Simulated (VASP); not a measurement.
# Cd (P6_3/mmc) in VASP: further runs

Cd is run at these levels: PBE+D3(BJ), revPBE+D3(BJ); tasks: single point, relaxation of cell and atoms.

Program: VASP 6.6.1. These are calculated values, not measurements. Logs are shortened: lines on timing, memory, paths and dates and some standing lists are left out, and cuts for length are marked.

## 1. The cell of the first run

The structure is hexagonal, space group P6_3/mmc (No. 194). The conventional cell has a = 3.136 Å, b = 3.136 Å, c = 9.997 Å, α = 90.00°, β = 90.00°, γ = 120.00°. Within 4.1 Å of Cd (site symmetry -3m) lie 12 Cd at 3.09 to 3.14 Å. Within 4.1 Å of Cd (site symmetry -6m2) lie 12 Cd at 3.09 to 3.14 Å.

## 2. Single point, PBE+D3(BJ)

INCAR reads:

```
ALGO = Fast ; EDIFF = 1E-7
ENCUT = 520 ; GGA = PE
ISIF = 2 ; ISMEAR = 0
IVDW = 12 ; LASPH = True
LCHARG = False ; LREAL = False
LWAVE = False ; NBANDS = 32
NELM = 100 ; PREC = Accurate
SIGMA = 0.1
```

KPOINTS reads:

```
k-points
0
Gamma
  15 15 4
```

POSCAR reads:

```
Cd
1.0
    3.1362087170      0.0000000000      0.0000000000
   -1.5681043585      2.7160364205      0.0000000000
    0.0000000000      0.0000000000      9.9967232194
Cd
4
Direct
    0.0000000000      0.0000000000      0.0000000000
    0.3333333333      0.6666666667      0.2500000000
    0.0000000000      0.0000000000      0.5000000000
    0.6666666667      0.3333333333      0.7500000000
```

Potentials or basis: VASP PAW PBE potentials, release 64 (Cd).

The run is started by

```bash
cat potpaw_PBE.64/Cd/POTCAR > POTCAR
mpirun -np 1 vasp_std > vasp.out
```

OUTCAR:

```text
EDIFF = 1E-7
   ENCUT = 520
   GGA = PE
   ISIF = 2
   ISMEAR = 0
   IVDW = 12
   LASPH = True
   LREAL = False
   NELM = 100
   PREC = Accurate
 IVDW          = 12

 ion  position               nearest neighbor table
   1  0.000  0.000  0.000-   2 3.09   4 3.09   4 3.09   2 3.09   4 3.09   2 3.09
   2  0.333  0.667  0.250-   1 3.09   3 3.09   1 3.09   3 3.09   1 3.09   3 3.09
   3  0.000  0.000  0.500-   2 3.09   4 3.09   4 3.09   2 3.09   4 3.09   2 3.09
   4  0.667  0.333  0.750-   1 3.09   3 3.09   1 3.09   3 3.09   1 3.09   3 3.09

  LATTYP: Found a hexagonal cell.
 ALAT       =     3.1362087170
 C/A-ratio  =     3.1875184726

  Lattice vectors:

 A1 = (   3.1362087170,   0.0000000000,   0.0000000000)
 A2 = (  -1.5681043585,   2.7160364205,   0.0000000000)
 A3 = (   0.0000000000,   0.0000000000,   9.9967232194)

Analysis of symmetry for initial positions (statically):
=====================================================================
 Subroutine PRICEL returns:
 Original cell was already a primitive cell.

 Routine SETGRP: Setting up the symmetry group for a
 hexagonal supercell.

 Subroutine GETGRP returns: Found 24 space group operations
 (whereof 12 operations were pure point group operations)
 out of a pool of 24 trial point group operations.

The static configuration has the point symmetry D_3d.
 The point group associated with its full space group is D_6h.

Analysis of symmetry for dynamics (positions and initial velocities):
=====================================================================
 Subroutine PRICEL returns:
 Original cell was already a primitive cell.

 Routine SETGRP: Setting up the symmetry group for a
 hexagonal supercell.

 Subroutine GETGRP returns: Found 24 space group operations
 (whereof 12 operations were pure point group operations)
 out of a pool of 24 trial point group operations.

The dynamic configuration has the point symmetry D_3d.
 The point group associated with its full space group is D_6h.

 Subroutine INISYM returns: Found 24 space group operations
 (whereof 12 operations are pure point group operations),
 and found     1 'primitive' translations

----------------------------------------------------------------------------------------

                                     Primitive cell

  volume of cell :      85.1527

  direct lattice vectors                    reciprocal lattice vectors
     3.136208717  0.000000000  0.000000000     0.318856329  0.184091788  0.000000000
    -1.568104359  2.716036421  0.000000000     0.000000000  0.368183575  0.000000000
     0.000000000  0.000000000  9.996723219     0.000000000  0.000000000  0.100032779

  length of vectors
     3.136208717  3.136208717  9.996723219     0.368183575  0.368183575  0.100032779

  position of ions in fractional coordinates (direct lattice)
     0.000000000  0.000000000  0.000000000
     0.333333333  0.666666667  0.250000000
     0.000000000  0.000000000  0.500000000
     0.666666667  0.333333333  0.750000000

  ion indices of the primitive-cell ions
   primitive index   ion index
                 1           1
                 2           2
                 3           3
                 4           4

----------------------------------------------------------------------------------------

 KPOINTS: k-points

Automatic generation of k-mesh.
 Grid dimensions read from file:
 generate k-points for:   15   15    4

 Generating k-lattice:

  Cartesian coordinates                     Fractional coordinates (reciprocal lattice)
     0.021257089  0.012272786  0.000000000     0.066666667 -0.000000000  0.000000000
     0.000000000  0.024545572  0.000000000     0.000000000  0.066666667  0.000000000
     0.000000000  0.000000000  0.025008195     0.000000000  0.000000000  0.250000000

  Length of vectors
     0.024545572  0.024545572  0.025008195

  Shift w.r.t. Gamma in fractional coordinates (k-lattice)
     0.000000000  0.000000000  0.000000000

 Subroutine IBZKPT returns following result:
 ===========================================

 Found     81 irreducible k-points:

 Following reciprocal coordinates:
            Coordinates               Weight
  0.000000  0.000000  0.000000      1.000000
  0.066667  0.000000  0.000000      6.000000
  0.133333  0.000000  0.000000      6.000000
  0.200000  0.000000  0.000000      6.000000
  0.266667  0.000000  0.000000      6.000000
  0.333333  0.000000  0.000000      6.000000
[... 16 lines left out ...]
  0.333333  0.200000  0.000000     12.000000
  0.400000  0.200000  0.000000      6.000000
 [... further k-points ...]
   k-points           NKPTS =     81   k-points in BZ     NKDIM =     81   number of bands    NBANDS=     32
   number of dos      NEDOS =    301   number of ions     NIONS =      4
   total plane-waves  NPLWV =  46080
   dimension x,y,z NGX =    24 NGY =   24 NGZ =   80
   dimension x,y,z NGXF=    48 NGYF=   48 NGZF=  160
   ions per type =               4
   NGX,Y,Z   is equivalent  to a cutoff of  12.72, 12.72, 13.30 a.u.
   NGXF,Y,Z  is equivalent  to a cutoff of  25.44, 25.44, 26.61 a.u.
 SYSTEM =  unknown system
   PREC   = accura    normal or accurate (medium, high low for compatibility)
   ISTART =      0    job   : 0-new  1-cont  2-samecut
   ICHARG =      2    charge: 1-file 2-atom 10-const
   ISPIN  =      1    spin polarized calculation?
   LNONCOLLINEAR =      F non collinear calculations
   LSORBIT =      F    spin-orbit coupling
   LASPH  =      T    aspherical Exc in radial PAW
   ENCUT  =  520.0 eV  38.22 Ry    6.18 a.u.   5.83  5.83 18.59*2*pi/ulx,y,z
   NELM   =    100;   NELMIN=  2; NELMDL= -5     # of ELM steps
   EDIFF  = 0.1E-06   stopping-criterion for ELM
   LREAL  =      F    real-space projection
   EDIFFG = 0.1E-05   stopping-criterion for IOM
   NSW    =      0    number of steps for IOM
   IBRION =     -1    ionic relax: 0-MD 1-quasi-New 2-CG
   NFREE  =      0    steps in history (QN), initial steepest desc. (CG)
   ISIF   =      2    stress and relaxation
   ISYM   =      2    0-nonsym 1-usesym 2-fastsym
   POTIM  = 0.5000    time-step for ionic-motion
   TEBEG  =    0.0;   TEEND  =   0.0 temperature during run
   PSTRESS=    0.0 pullay stress
   NELECT =      48.0000    total number of electrons
   NUPDOWN=      -1.0000    fix difference up-down
   EMIN   =  10.00;   EMAX   =-10.00  energy-range for DOS
   EFERMI =   0.00;   METHOD = LEGACY
   ISMEAR =     0;   SIGMA  =   0.10  broadening in eV -4-tet -1-fermi 0-gaus
   EFERMI_NEDOS =   21; number of points for ismear=-14 and -15
   IALGO  =     68    algorithm
   IMIX   =      4    mixing-type and parameters
     AMIX     =   0.40;   BMIX     =  1.00
     AMIX_MAG =   1.60;   BMIX_MAG =  1.00
  volume/ion in A,a.u.               =      21.29       143.66
  Fermi-wavevector in a.u.,A,eV,Ry     =   1.352350  2.555571 24.883030  1.828851
  Thomas-Fermi vector in A             =   2.479696
   LORBIT       =      0    0 simple, 1 ext, 2 COOP (PROOUT), +10 PAW based schemes
   GGA     = PE    functional components
   LHFCALC =     F    Hartree Fock is set to
   AEXX    =    0.0000 exact exchange contribution
   IVDW    =    12    specifies the selected vdW correction
   LEPSILON=     F    determine dielectric tensor
   LRPA    =     F    only Hartree local field effects (RPA)
 non-spin polarized calculation
 RMM-DIIS sequential band-by-band and
 Gauss-broadening in eV      SIGMA  =   0.10
  energy-cutoff  :      520.00
  volume of cell :       85.15
 maximum number of plane-waves:      2314
 NGX is ok and might be reduce to    24
   NGX = 11   NGY = 11   NGZ = 37

 number of electron      47.9999995 magnetization

 Free energy of the ion-electron system (eV)
  ---------------------------------------------------
  ext. energy  EPLUGINS =         0.00000000
  ---------------------------------------------------
  free energy    TOTEN  =        -2.86979627 eV

  energy without entropy =       -2.86262199  energy(sigma->0) =       -2.86620913

 E-fermi :   3.1342     XC(G=0): -11.1214

 val. band max:        3.1287691276   @ k =   0.3333   0.2667   0.2500
 cond. band min:       3.1718355810   @ k =   0.4000   0.0667   0.2500
 fundamental gap:      0.0430664534
 Fermi energy:         3.1341764934

 k-point     1 :       0.0000    0.0000    0.0000
  band No.  band energies     occupation
      1      -6.7195      2.00000
      2      -6.4368      2.00000
      3      -6.4064      2.00000
      4      -6.2062      2.00000
      5      -6.2062      2.00000
      6      -6.2002      2.00000
[... 24 lines left out ...]
     31      16.4279      0.00000
     32      16.4536      0.00000

 k-point     2 :       0.0667    0.0000    0.0000
  band No.  band energies     occupation
      1      -6.6881      2.00000
      2      -6.4174      2.00000
      3      -6.3779      2.00000
      4      -6.2227      2.00000
      5      -6.2121      2.00000
      6      -6.1793      2.00000
[... 24 lines left out ...]
     31      15.3178      0.00000
     32      15.6231      0.00000

 k-point     3 :       0.1333    0.0000    0.0000
  band No.  band energies     occupation
      1      -6.6149      2.00000
      2      -6.3986      2.00000
      3      -6.3345      2.00000
      4      -6.2624      2.00000
      5      -6.2303      2.00000
      6      -6.2051      2.00000
[... 24 lines left out ...]
     31      13.4260      0.00000
     32      15.2207      0.00000

 k-point     4 :       0.2000    0.0000    0.0000
  band No.  band energies     occupation
      1      -6.5834      2.00000
      2      -6.4390      2.00000
      3      -6.3644      2.00000
      4      -6.2848      2.00000
      5      -6.2797      2.00000
      6      -6.2428      2.00000
[... 24 lines left out ...]
     31      12.2892      0.00000
     32      14.2632      0.00000

 k-point     5 :       0.2667    0.0000    0.0000
  band No.  band energies     occupation
      1      -6.6425      2.00000
      2      -6.5307      2.00000
      3      -6.4552      2.00000
      4      -6.4224      2.00000
      5      -6.3697      2.00000
      6      -6.1424      2.00000
[... 584 lines left out ...]
     31       8.7101      0.00000
     32      11.7167      0.00000

 k-point    22 :       0.2667    0.2000    0.0000
  band No.  band energies     occupation
      1      -6.5963      2.00000
      2      -6.5930      2.00000
      3      -6.4893      2.00000
      4      -6.4432      2.00000
      5      -6.3378      2.00000
      6      -6.2876      2.00000
[... 24 lines left out ...]
     31       7.9229      0.00000
     32      10.7515      0.00000

 k-point    23 :       0.3333    0.2000    0.0000
  band No.  band energies     occupation
      1      -6.6572      2.00000
      2      -6.6140      2.00000
      3      -6.5249      2.00000
      4      -6.4502      2.00000
      5      -6.3213      2.00000
      6      -6.3055      2.00000
[... 24 lines left out ...]
     31       7.5916      0.00000
     32       9.0082      0.00000

 k-point    24 :       0.4000    0.2000    0.0000
  band No.  band energies     occupation
      1      -6.6806      2.00000
      2      -6.6218      2.00000
      3      -6.5369      2.00000
      4      -6.4386      2.00000
      5      -6.3416      2.00000
      6      -6.3248      2.00000
[... 24 lines left out ...]
     31       7.6454      0.00000
     32       7.6601      0.00000

 [... further k-points ...]

------------------------ aborting loop because EDIFF is reached ----------------------------------------

 Edisp (eV)   -1.79704

 E8    (eV) :    -0.7968

  FORCE on cell =-STRESS in cart. coord.  units (eV):
  Direction    XX          YY          ZZ          XY          YZ          ZX
  --------------------------------------------------------------------------------------
  -------------------------------------------------------------------------------------
  Total       0.17484     0.17484     0.17022    -0.00000    -0.00000     0.00000
  in kB       3.28960     3.28960     3.20280    -0.00000    -0.00000     0.00000
  external pressure =        3.26 kB  Pullay stress =        0.00 kB

 VOLUME and BASIS-vectors are now :
 -----------------------------------------------------------------------------
  energy-cutoff  :      520.00
  volume of cell :       85.15
      direct lattice vectors                 reciprocal lattice vectors
     3.136208717  0.000000000  0.000000000     0.318856329  0.184091788  0.000000000
    -1.568104359  2.716036421  0.000000000     0.000000000  0.368183575  0.000000000
     0.000000000  0.000000000  9.996723219     0.000000000  0.000000000  0.100032779

 POSITION                                       TOTAL-FORCE (eV/Angst)
 -----------------------------------------------------------------------------------
      0.00000      0.00000      0.00000         0.000000      0.000000      0.000000
     -0.00000      1.81069      2.49918         0.000000      0.000000     -0.000000
      0.00000      0.00000      4.99836         0.000000      0.000000      0.000000
      1.56810      0.90535      7.49754        -0.000000     -0.000000     -0.000000
 -----------------------------------------------------------------------------------
    total drift:                               -0.000000      0.000000     -0.000000

  FREE ENERGIE OF THE ION-ELECTRON SYSTEM (eV)
  ---------------------------------------------------
  free  energy   TOTEN  =        -4.6668351640 eV

  energy  without entropy=       -4.6596608837  energy(sigma->0) =       -4.66324802
```

Run time: 3.9 min. Hardware: 1 thread of Intel Xeon 8259CL, shared host; peak memory 0.32 GiB.

Results:

- Free energy: -4.6668 eV
- Pressure: 0.3 GPa
- Band gap on the k mesh: zero (bands 24 and 25 overlap by 2.41 eV)
- Dispersion energy per atom: -0.449 eV

## 3. Single point, revPBE+D3(BJ)

INCAR reads:

```
ALGO = Fast
EDIFF = 1E-6
ENCUT = 520
GGA = RE
ISIF = 2
ISMEAR = 0
IVDW = 12
LASPH = True
LCHARG = False
LREAL = False
LWAVE = False
NBANDS = 32
NELM = 100
PREC = Accurate
SIGMA = 0.1
```

KPOINTS is that of step 2.

POSCAR is that of step 2.

Potentials or basis: VASP PAW PBE potentials, release 64 (Cd).

The run is started by

```bash
cat potpaw_PBE.64/Cd/POTCAR > POTCAR
mpirun -np 1 vasp_std > vasp.out
```

It took 3.4 min on 1 thread of Intel Xeon 8259CL, shared host; peak memory 0.32 GiB.

Results (log left out):

- Free energy: -4.9058 eV
- Pressure: -0.8 GPa
- Band gap on the k mesh: zero (bands 24 and 25 overlap by 2.41 eV)
- Dispersion energy per atom: -0.855 eV

Levels at points of the mesh, in eV from the Fermi level:
| k point | band 20 | band 21 | band 22 | band 23 | band 24 | band 25 | band 26 | band 27 | band 28 | band 29 |
| --- | --- | --- | --- | --- | --- | --- | --- | --- | --- | --- |
| (0.00, 0.00, 0.00) | -8.51 | -8.51 | -7.25 | -7.24 | -2.41 | -1.08 | 6.73 | 6.73 | 12.29 | 12.29 |
| (0.00, 0.00, 0.50) | -8.59 | -8.59 | -8.59 | -4.96 | -4.96 | 2.22 | 2.22 | 11.67 | 11.67 | 12.62 |

Caveat: the PAW data sets were made with another functional, which shifts forces and pressure a little.

## 4. Relaxation of cell and atoms, PBE+D3(BJ)

INCAR reads:

```
PREC = Accurate ; ENCUT = 600
EDIFF = 1E-6 ; ISMEAR = 0
SIGMA = 0.1 ; LREAL = False
LASPH = True ; NELM = 100
ALGO = Fast ; ISIF = 3
LWAVE = False ; LCHARG = False
GGA = PE ; IVDW = 12
IBRION = 2 ; NSW = 80
EDIFFG = -0.01
```

KPOINTS reads:

```
regular mesh
0
Gamma
  15 15 4
```

POSCAR is that of step 3.

The run is started by

```bash
cat potpaw_PBE.64/Cd/POTCAR > POTCAR
mpirun -np 1 vasp_std > vasp.out
```

It took 17 min on 1 thread of Intel Xeon 8259CL, shared host; peak memory 0.38 GiB.

It converged, with:

| Property | Result |
| --- | --- |
| Free energy | -4.6656 eV |
| Relaxed volume | 21.40 Å³/atom |
| Relaxed cell | a = 3.142 Å, b = 3.142 Å, c = 10.013 Å, α = 90.00°, β = 90.00°, γ = 120.00° |
| Space group after relaxing (to 0.1 Å) | P6_3/mmc (No. 194) |
| Energy gained by relaxing | 0.1 meV/atom |
| Ionic steps | 5 |
| Pressure after relaxing | -0.1 GPa |
| Band gap on the k mesh | zero (bands 24 and 25 overlap by 2.41 eV) |
| Dispersion energy per atom | -0.447 eV |

Step by step:
```csv
step,energy change (eV),largest force (eV/Å),pressure (GPa),volume (Å³)
1,0.0000,0.0000,0.20,85.15
2,-0.0002,0.0000,0.14,85.48
3,0.0011,0.0000,-0.49,86.32
4,-0.0002,0.0000,-0.09,85.67
5,-0.0002,0.0000,-0.06,85.60
```

Final structure:
```
Cd
1.0
     3.14179    0.00000    0.00000
    -1.57089    2.72087    0.00000
     0.00000    0.00000   10.01340
Cd
4
Direct
  0.00000 0.00000 0.00000
  0.33333 0.66667 0.25000
  0.00000 0.00000 0.50000
  0.66667 0.33333 0.75000
```

Levels at points of the mesh, in eV from the Fermi level:
```csv
k point,band 21,band 22,band 23,band 24,band 25,band 26,band 27,band 28
"(0.00, 0.00, 0.00)",-8.46,-7.22,-7.20,-2.38,-1.10,6.71,6.71,12.22
"(0.00, 0.00, 0.50)",-8.54,-8.54,-4.93,-4.93,2.21,2.21,11.65,11.65
```

## 5. The runs side by side

| task | level | cell | cutoff (eV) | gap on the mesh (eV) | pressure (GPa) |
| --- | --- | --- | --- | --- | --- |
| single point | PBE+D3(BJ) | as given | 520 | none | 0.3 |
| single point | revPBE+D3(BJ) | as given | 520 | none | -0.8 |
| relaxation of cell and atoms | PBE+D3(BJ) | relaxed | 600 | none | -0.1 |

Alike in all rows: potentials or basis VASP PAW PBE potentials, release 64 (Cd); no spin polarisation; k mesh 15 × 15 × 4; smearing gaussian 0.1 eV.

Caveats: the PAW data sets were made with another functional, which shifts forces and pressure a little (at least some runs).

Total energies depend on the potentials used, so only differences within one code and one set of settings carry meaning.
